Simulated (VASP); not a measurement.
Here is a VASP 6.6.1 calculation.

INCAR

```
PREC = Accurate ; ENCUT = 500
EDIFF = 1E-6 ; ISMEAR = -1
SIGMA = 0.1 ; LREAL = F
LASPH = T ; NELM = 120
ALGO = Normal ; ISIF = 2
LWAVE = F ; LCHARG = F
GGA = PE ; NBANDS = 17
GGA_COMPAT = F
```

The input KPOINTS:

```
Automatic mesh
0
Gamma
  16 16 9
```

The input POSCAR:

```
Hf
1.0
    3.2032284299      0.0000000000      0.0000000000
   -1.6016142150      2.7740771944      0.0000000000
    0.0000000000      0.0000000000      5.0729617520
Hf
2
Direct
    0.3333333333      0.6666666667      0.2500000000
    0.6666666667      0.3333333333      0.7500000000
```

Potentials or basis: VASP PAW PBE potentials, release 64 (Hf_pv).

Command:

```bash
$ cat potpaw_PBE.64/Hf_pv/POTCAR > POTCAR
$ mpirun -np 1 vasp_std > vasp.out
```

Question: What does it give for the band gap on the k mesh?

Answer: Zero (bands 10 and 11 overlap by 1.53 eV).

Question: What does it give for the pressure?

Answer: -0.4 GPa.

Stress tensor (GPa, compression positive):
```
-0.37  0.00  0.00
 0.00 -0.37  0.00
 0.00  0.00 -0.49
```

Caveat: spin-orbit coupling is left out, which moves the levels of the heavy elements.

Run time: the PBE single point behind this (2 atoms in its input) needed 61 s of wall time on one MPI rank of Intel Xeon Platinum 8375C (Ice Lake). The host was shared with other jobs.
